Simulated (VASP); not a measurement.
The system is TiO2.

```
CELL_PARAMETERS angstrom
0.00000 2.46433 2.46433
2.46433 0.00000 2.46433
2.46433 2.46433 0.00000
ATOMIC_POSITIONS crystal
Ti 0.00000 0.00000 0.00000
O 0.25000 0.25000 0.25000
O 0.75000 0.75000 0.75000
```

* Program: VASP 6.6.1
* Task: relaxation of cell and atoms
* Functional: r2SCAN
* Potentials or basis: VASP PAW PBE potentials, release 64 (Ti_sv, O)
* Cutoff: 660 eV
* k mesh: 8 × 8 × 8
* Occupations: gaussian, width 0.1 eV
* Spin: no spin polarisation

At the start: pressure -18.5 GPa; volume 9.98 Å³/atom.

Q: How do energy, volume and symmetry change on relaxing?

A: Over 3 steps the energy falls by 46.7 meV/atom and the volume is 9.24 Å³/atom (-7.4 %); space group Fm-3m (No. 225, to 0.1 Å) before and after.

Step by step:
```csv
step,energy change (eV),largest force (eV/Å),pressure (GPa),volume (Å³)
1,0.0000,0.0000,-18.48,29.93
2,0.0791,0.0000,31.17,25.22
3,-0.1402,0.0000,-0.44,27.71
```

Final structure:
```
Ti O
1.0
     0.00000    2.40168    2.40168
     2.40168    0.00000    2.40168
     2.40168    2.40168    0.00000
Ti O
1 2
Direct
  0.00000 0.00000 0.00000
  0.25000 0.25000 0.25000
  0.75000 0.75000 0.75000
```

Caveat: the PAW data sets were made with another functional, which shifts forces and pressure a little.

The r2SCAN cell relaxation behind this (3 atoms in its input) took 9.6 min of wall time on one MPI rank of virtual AMD Turin. The command was `mpirun -np 1 vasp_std > vasp.out`. The host was shared with other jobs, which can slow a run.
